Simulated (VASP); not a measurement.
Input of a VASP 6.6.1 run:

INCAR

```
PREC = Accurate ; ENCUT = 520
EDIFF = 1E-8 ; ISMEAR = -1
SIGMA = 0.03 ; LREAL = False
LASPH = True ; NELM = 60
ALGO = Normal ; ISIF = 2
LWAVE = False ; LCHARG = False
GGA = PS ; LEFG = True
ISYM = 0 ; NBANDS = 18
```

KPOINTS

```
Automatic mesh
0
Gamma
  12 12 16
```

POSCAR

```
Si2Mo
1.0
   -1.5840000000      1.5840000000      3.9305000000
    1.5840000000     -1.5840000000      3.9305000000
    1.5840000000      1.5840000000     -3.9305000000
Si Mo
2 1
Direct
    0.3330000000      0.3330000000      0.0000000000
    0.6670000000      0.6670000000      0.0000000000
    0.0000000000      0.0000000000      0.0000000000
```

Potentials or basis: VASP PAW PBE potentials, release 64 (Si, Mo_sv).

Command:

```sh
$ cat potpaw_PBE.64/Si/POTCAR potpaw_PBE.64/Mo_sv/POTCAR > POTCAR
$ mpirun -np 1 vasp_std > vasp.out
```

(1) Predict the pressure.

(2) What does it give for the band gap on the k mesh?

(3) Predict the largest force.

## Answers

(1) 1.9 GPa.

(2) zero (bands 11 and 12 overlap by 1.00 eV).

(3) 0.298 eV/Å.

Caveat: the cell differs from its parent crystal (equal xx and yy strain of -1 %); without QUAD_EFG the Cq values of the log hold for a quadrupole moment of 1 mb, not for the nuclei; the PAW data sets were made with another functional, which shifts forces and pressure a little.

Time and hardware: the VASP run behind this (3 atoms in its input) took 30 min of wall time on one MPI rank of virtual AMD Turin. The host was shared with other jobs.
